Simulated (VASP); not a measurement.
# BiIr (zincblende type): electric field gradients with PBE

BiIr (zincblende type):

```
Ir Bi
1.0
     0.00000    3.00504    3.00504
     3.00504    0.00000    3.00504
     3.00504    3.00504    0.00000
Ir Bi
1 1
Cartesian
  0.0000 0.0000 0.0000
  1.5025 1.5025 1.5025
```

```json
{
  "Program": "VASP 6.6.1",
  "Task": "electric field gradients",
  "Functional": "PBE",
  "Potentials or basis": "VASP PAW PBE potentials, release 64 (Ir, Bi_d)",
  "Cutoff": "520 eV",
  "k mesh": "11 × 11 × 11",
  "Occupations": "fermi-dirac, width 0.03 eV",
  "Spin": "no spin polarisation",
  "Dipole correction": "no",
  "Further INCAR settings": "ALGO = Normal; EDIFF = 1e-08; NBANDS = 19"
}
```

```
Pressure                                : 6.2 GPa
Band gap on the k mesh                  : zero (bands 12 and 13 overlap by 3.25 eV)
Largest electric field gradient by atom : under 0.05 V/Å² on every atom
```

Levels at points of the mesh, in eV from the Fermi level:
```csv
k point,band 9,band 10,band 11,band 12,band 13,band 14,band 15,band 16
"(0.00, 0.00, 0.00)",-3.61,-1.66,-1.66,2.59,5.23,5.23,5.23,6.93
```

It took 39 s on 1 thread of Intel Xeon 8481C, with other jobs on the host, peak memory 0.21 GiB.

Caveat: the cell stands under pressure; spin-orbit coupling is left out, which moves the levels of the heavy elements.
